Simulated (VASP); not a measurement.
Write the native input for VASP 6.6.1 that does the following.

| Quantity | Value |
| --- | --- |
| Task | single point |
| Functional | PBE |
| Potentials or basis | VASP PAW PBE potentials, release 64 (W_sv, Se) |
| Cutoff | 500 eV |
| k mesh | 4 × 4 × 4 |
| Occupations | gaussian, width 0.1 eV |
| Spin | no spin polarisation |
| Dipole correction | no |
| Further INCAR settings | ALGO = Normal; EDIFF = 1e-06; NBANDS = 32 |

The structure of W3Se lies in POSCAR:

```
W3Se
1.0
    4.1695301292      0.0000000000      0.0000000000
    0.0000000000      4.1695301292      0.0000000000
    0.0000000000      0.0000000000      4.1695301292
W Se
3 1
Direct
    0.0000000000      0.5000000000      0.5000000000
    0.5000000000      0.0000000000      0.5000000000
    0.5000000000      0.5000000000      0.0000000000
    0.0000000000      0.0000000000      0.0000000000
```

These files were run (other wordings do the same):

INCAR

```
SYSTEM = W3Se
PREC     = Accurate       ! precision mode
ENCUT    = 500            ! plane-wave cutoff, eV
EDIFF    = 1E-6           ! SCF threshold, eV
ISMEAR   = 0              ! smearing method
SIGMA    = 0.1            ! smearing width, eV
LREAL    = .FALSE.        ! projectors in reciprocal space
LASPH    = .TRUE.         ! aspherical terms in the spheres
NELM     = 120            ! most SCF steps
ALGO     = Normal         ! electronic algorithm
ISIF     = 2              ! what is computed and relaxed
LWAVE    = .FALSE.        ! write WAVECAR
LCHARG   = .FALSE.        ! write CHGCAR
GGA      = PE             ! functional
NBANDS   = 32             ! bands
GGA_COMPAT= .FALSE.
```

KPOINTS

```
Automatic mesh
0
G
  4 4 4
  0 0 0
```

Potentials or basis: VASP PAW PBE potentials, release 64 (W_sv, Se).

Run with:

```bash
$ cat potpaw_PBE.64/W_sv/POTCAR potpaw_PBE.64/Se/POTCAR > POTCAR
$ mpirun -np 1 vasp_std > vasp.out
```

Results of the run:

```json
{"Pressure": "-14.4 GPa", "Band gap on the k mesh": "zero (bands 24 and 25 overlap by 0.62 eV)"}
```

Caveat: the k points lie up to 0.38 Å⁻¹ apart, too coarse for converged energies and pressures of a metal; spin-orbit coupling is left out, which moves the levels of the heavy elements.

Run time: 17 s on 1 thread of Intel Xeon 8481C, on a shared host, peak memory 0.17 GiB.
